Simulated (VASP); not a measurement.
# Pt (P6_3/mmc) in VASP: further runs

Pt is run at these levels: PBE; tasks: single point, relaxation of cell and atoms.

Everything below comes from runs of VASP 6.6.1. Logs are shortened: lines on timing, memory, paths and dates and some standing lists are left out, and cuts for length are marked.

## 1. The cell of the first run

The structure is hexagonal, space group P6_3/mmc (No. 194). Conventional cell: a = 2.760 Å, b = 2.760 Å, c = 4.778 Å, α = 90.00°, β = 90.00°, γ = 120.00°. Pt (site symmetry -6m2) has 12 Pt at 2.76 to 2.87 Å within 3.6 Å.

This isn't the form of Pt at room conditions, which is fcc.

## 2. Single point, PBE

The input, INCAR:

```
SYSTEM = Pt
  PREC = Accurate
  ENCUT = 500
  EDIFF = 1E-6
  ISMEAR = -1
  SIGMA = 0.05
  LREAL = .FALSE.
  LASPH = .TRUE.
  NELM = 120
  ALGO = Normal
  ISIF = 2
  LWAVE = .FALSE.
  LCHARG = .FALSE.
  GGA = PE
  NBANDS = 17
  GGA_COMPAT = .FALSE.
```

The input, KPOINTS:

```
Automatic mesh
0
G
  14 14 7
  0 0 0
```

The input, POSCAR:

```
Pt
1.0
    1.3798766084     -2.3900163939      0.0000000000
    1.3798766084      2.3900163939      0.0000000000
    0.0000000000      0.0000000000      4.7778952777
Pt
2
Direct
    0.6666666670      0.3333333330      0.2500000000
    0.3333333330      0.6666666670      0.7500000000
```

Potentials or basis: VASP PAW PBE potentials, release 64 (Pt).

The run is started by

```console
$ cat potpaw_PBE.64/Pt/POTCAR > POTCAR
$ mpirun -np 1 vasp_std > vasp.out
```

OUTCAR:

```text
SYSTEM = Pt
   PREC = Accurate
   ENCUT = 500
   EDIFF = 1E-6
   ISMEAR = -1
   LREAL = .FALSE.
   LASPH = .TRUE.
   NELM = 120
   ISIF = 2
   GGA = PE

 ion  position               nearest neighbor table
   1  0.667  0.333  0.250-   2 2.87   2 2.87   2 2.87   2 2.87   2 2.87   2 2.87
   2  0.333  0.667  0.750-   1 2.87   1 2.87   1 2.87   1 2.87   1 2.87   1 2.87

  LATTYP: Found a hexagonal cell.
 ALAT       =     2.7597532168
 C/A-ratio  =     1.7312762781

  Lattice vectors:

 A1 = (   1.3798766084,  -2.3900163939,   0.0000000000)
 A2 = (   1.3798766084,   2.3900163939,   0.0000000000)
 A3 = (   0.0000000000,   0.0000000000,   4.7778952777)

Analysis of symmetry for initial positions (statically):
=====================================================================
 Subroutine PRICEL returns:
 Original cell was already a primitive cell.

 Routine SETGRP: Setting up the symmetry group for a
 hexagonal supercell.

 Subroutine GETGRP returns: Found 24 space group operations
 (whereof 12 operations were pure point group operations)
 out of a pool of 24 trial point group operations.

The static configuration has the point symmetry D_3d.
 The point group associated with its full space group is D_6h.

Analysis of symmetry for dynamics (positions and initial velocities):
=====================================================================
 Subroutine PRICEL returns:
 Original cell was already a primitive cell.

 Routine SETGRP: Setting up the symmetry group for a
 hexagonal supercell.

 Subroutine GETGRP returns: Found 24 space group operations
 (whereof 12 operations were pure point group operations)
 out of a pool of 24 trial point group operations.

The dynamic configuration has the point symmetry D_3d.
 The point group associated with its full space group is D_6h.

 Subroutine INISYM returns: Found 24 space group operations
 (whereof 12 operations are pure point group operations),
 and found     1 'primitive' translations

----------------------------------------------------------------------------------------

                                     Primitive cell

  volume of cell :      31.5143

  direct lattice vectors                    reciprocal lattice vectors
     1.379876608 -2.390016394  0.000000000     0.362351240 -0.209203586  0.000000000
     1.379876608  2.390016394  0.000000000     0.362351240  0.209203586  0.000000000
     0.000000000  0.000000000  4.777895278     0.000000000  0.000000000  0.209297178

  length of vectors
     2.759753217  2.759753217  4.777895278     0.418407172  0.418407172  0.209297178

  position of ions in fractional coordinates (direct lattice)
     0.666666667  0.333333333  0.250000000
     0.333333333  0.666666667  0.750000000

  ion indices of the primitive-cell ions
   primitive index   ion index
                 1           1
                 2           2

----------------------------------------------------------------------------------------

 KPOINTS: Automatic mesh

Automatic generation of k-mesh.
 Grid dimensions read from file:
 generate k-points for:   14   14    7

 Generating k-lattice:

  Cartesian coordinates                     Fractional coordinates (reciprocal lattice)
     0.025882231 -0.014943113  0.000000000     0.071428571  0.000000000  0.000000000
     0.025882231  0.014943113  0.000000000     0.000000000  0.071428571  0.000000000
     0.000000000  0.000000000  0.029899597     0.000000000  0.000000000  0.142857143

  Length of vectors
     0.029886227  0.029886227  0.029899597

  Shift w.r.t. Gamma in fractional coordinates (k-lattice)
     0.000000000  0.000000000  0.000000000

 Subroutine IBZKPT returns following result:
 ===========================================

 Found     96 irreducible k-points:

 Following reciprocal coordinates:
            Coordinates               Weight
  0.000000  0.000000  0.000000      1.000000
  0.071429  0.000000  0.000000      6.000000
  0.142857 -0.000000  0.000000      6.000000
  0.214286  0.000000  0.000000      6.000000
  0.285714  0.000000  0.000000      6.000000
  0.357143 -0.000000  0.000000      6.000000
[... 16 lines left out ...]
  0.285714  0.285714  0.000000      6.000000
  0.357143  0.285714  0.000000      6.000000
 [... further k-points ...]
   k-points           NKPTS =     96   k-points in BZ     NKDIM =     96   number of bands    NBANDS=     17
   number of dos      NEDOS =    301   number of ions     NIONS =      2
   total plane-waves  NPLWV =  14400
   dimension x,y,z NGX =    20 NGY =   20 NGZ =   36
   dimension x,y,z NGXF=    40 NGYF=   40 NGZF=   72
   ions per type =               2
   NGX,Y,Z   is equivalent  to a cutoff of  12.05, 12.05, 12.53 a.u.
   NGXF,Y,Z  is equivalent  to a cutoff of  24.10, 24.10, 25.05 a.u.
 SYSTEM =  Pt
   PREC   = accura    normal or accurate (medium, high low for compatibility)
   ISTART =      0    job   : 0-new  1-cont  2-samecut
   ICHARG =      2    charge: 1-file 2-atom 10-const
   ISPIN  =      1    spin polarized calculation?
   LNONCOLLINEAR =      F non collinear calculations
   LSORBIT =      F    spin-orbit coupling
   LASPH  =      T    aspherical Exc in radial PAW
   ENCUT  =  500.0 eV  36.75 Ry    6.06 a.u.   5.03  5.03  8.71*2*pi/ulx,y,z
   NELM   =    120;   NELMIN=  2; NELMDL= -5     # of ELM steps
   EDIFF  = 0.1E-05   stopping-criterion for ELM
   LREAL  =      F    real-space projection
[... 7 lines left out ...]
   TEBEG  =    0.0;   TEEND  =   0.0 temperature during run
   PSTRESS=    0.0 pullay stress
   NELECT =      20.0000    total number of electrons
   NUPDOWN=      -1.0000    fix difference up-down
   EMIN   =  10.00;   EMAX   =-10.00  energy-range for DOS
   EFERMI =   0.00;   METHOD = LEGACY
   ISMEAR =    -1;   SIGMA  =   0.05  broadening in eV -4-tet -1-fermi 0-gaus
   EFERMI_NEDOS =   21; number of points for ismear=-14 and -15
   IALGO  =     38    algorithm
   IMIX   =      4    mixing-type and parameters
     AMIX     =   0.40;   BMIX     =  1.00
     AMIX_MAG =   1.60;   BMIX_MAG =  1.00
  volume/ion in A,a.u.               =      15.76       106.33
  Fermi-wavevector in a.u.,A,eV,Ry     =   1.406854  2.658568 26.929156  1.979237
  Thomas-Fermi vector in A             =   2.529172
   LORBIT       =      0    0 simple, 1 ext, 2 COOP (PROOUT), +10 PAW based schemes
   GGA     = PE    functional components
   LHFCALC =     F    Hartree Fock is set to
   AEXX    =    0.0000 exact exchange contribution
   IVDW    =     0    specifies the selected vdW correction
   LEPSILON=     F    determine dielectric tensor
   LRPA    =     F    only Hartree local field effects (RPA)
 non-spin polarized calculation
  energy-cutoff  :      500.00
  volume of cell :       31.51
 maximum number of plane-waves:       825
 NGX is ok and might be reduce to    20

 number of electron      20.0000000 magnetization

 Free energy of the ion-electron system (eV)
  ---------------------------------------------------
  ext. energy  EPLUGINS =         0.00000000
  ---------------------------------------------------
  free energy    TOTEN  =       -12.10074232 eV

  energy without entropy =      -12.06993114  energy(sigma->0) =      -12.08533673

 E-fermi :  10.4017     XC(G=0): -13.2241

 val. band max:       10.3990278793   @ k =   0.4286   0.1429   0.0000
 cond. band min:      10.4021920238   @ k =   0.4286   0.0714   0.2857
 fundamental gap:      0.0031641444
 Fermi energy:        10.4017069696

 k-point     1 :       0.0000    0.0000    0.0000
  band No.  band energies     occupation
      1       0.7054      2.00000
      2       3.3569      2.00000
      3       6.4867      2.00000
      4       6.9929      2.00000
      5       6.9929      2.00000
      6       7.3621      2.00000
[... 9 lines left out ...]
     16      27.7068      0.00000
     17      31.4669      0.00000

 k-point     2 :       0.0714    0.0000    0.0000
  band No.  band energies     occupation
      1       0.8904      2.00000
      2       3.5266      2.00000
      3       6.4651      2.00000
      4       6.9884      2.00000
      5       7.1341      2.00000
      6       7.2733      2.00000
[... 9 lines left out ...]
     16      27.9334      0.00000
     17      30.4041      0.00000

 k-point     3 :       0.1429   -0.0000    0.0000
  band No.  band energies     occupation
      1       1.4221      2.00000
      2       3.9813      2.00000
      3       6.3060      2.00000
      4       6.9404      2.00000
      5       7.2662      2.00000
      6       7.4215      2.00000
[... 9 lines left out ...]
     16      27.9328      0.00000
     17      28.9359      0.00000

 k-point     4 :       0.2143    0.0000    0.0000
  band No.  band energies     occupation
      1       2.2181      2.00000
      2       4.4745      2.00000
      3       6.1991      2.00000
      4       6.4906      2.00000
      5       6.6754      2.00000
      6       7.7463      2.00000
[... 9 lines left out ...]
     16      27.1664      0.00000
     17      28.6502      0.00000
[... 343 lines left out ...]
      1       4.9619      2.00000
      2       5.0744      2.00000
      3       5.1259      2.00000
      4       6.6355      2.00000
      5       6.7759      2.00000
      6       7.0432      2.00000
[... 9 lines left out ...]
     16      22.4604      0.00000
     17      24.6004      0.00000

 k-point    23 :       0.2857    0.2857    0.0000
  band No.  band energies     occupation
      1       5.0266      2.00000
      2       5.3296      2.00000
      3       5.6737      2.00000
      4       6.0678      2.00000
      5       6.6586      2.00000
      6       7.0584      2.00000
[... 9 lines left out ...]
     16      23.4987      0.00000
     17      24.6481      0.00000

 k-point    24 :       0.3571    0.2857    0.0000
  band No.  band energies     occupation
      1       5.0117      2.00000
      2       5.5354      2.00000
      3       5.5840      2.00000
      4       6.2659      2.00000
      5       6.7364      2.00000
      6       6.8533      2.00000
[... 9 lines left out ...]
     16      22.3299      0.00000
     17      23.8792      0.00000

 [... further k-points ...]

------------------------ aborting loop because EDIFF is reached ----------------------------------------

  FORCE on cell =-STRESS in cart. coord.  units (eV):
  Direction    XX          YY          ZZ          XY          YZ          ZX
  --------------------------------------------------------------------------------------
  -------------------------------------------------------------------------------------
  Total       -0.0711920     -0.0711920     -0.2070315      0.0000000     -0.0000000     -0.0000000
  in kB       -3.6193794     -3.6193794    -10.5254133      0.0000000     -0.0000000     -0.0000000
  external PRESSURE =      -5.9213907 kB  Pullay stress =       0.0000000 kB

 VOLUME and BASIS-vectors are now :
 -----------------------------------------------------------------------------
  energy-cutoff  :      500.00
  volume of cell :       31.51
      direct lattice vectors                 reciprocal lattice vectors
     1.379876608 -2.390016394  0.000000000     0.362351240 -0.209203586  0.000000000
     1.379876608  2.390016394  0.000000000     0.362351240  0.209203586  0.000000000
     0.000000000  0.000000000  4.777895278     0.000000000  0.000000000  0.209297178

 POSITION                                       TOTAL-FORCE (eV/Angst)
 -----------------------------------------------------------------------------------
      1.37988     -0.79667      1.19447         0.000000     -0.000000      0.000000
      1.37988      0.79667      3.58342        -0.000000      0.000000      0.000000
 -----------------------------------------------------------------------------------
    total drift:                                0.000000      0.000000     -0.000000

  FREE ENERGIE OF THE ION-ELECTRON SYSTEM (eV)
  ---------------------------------------------------
  free  energy   TOTEN  =       -12.1007423201 eV

  energy  without entropy=      -12.0699311395  energy(sigma->0) =      -12.08533673
```

Wall time 19 s (1 thread of Intel Xeon 8481C, shared host); peak memory 0.17 GiB.

Results:

| Property | Result |
| --- | --- |
| Free energy | -12.1007 eV |
| Pressure | -0.6 GPa |
| Band gap on the k mesh | zero (bands 10 and 11 overlap by 1.23 eV) |

Caveat: spin-orbit coupling is left out, which moves the levels of the heavy elements.

(Part 1 of 2 ends here.)
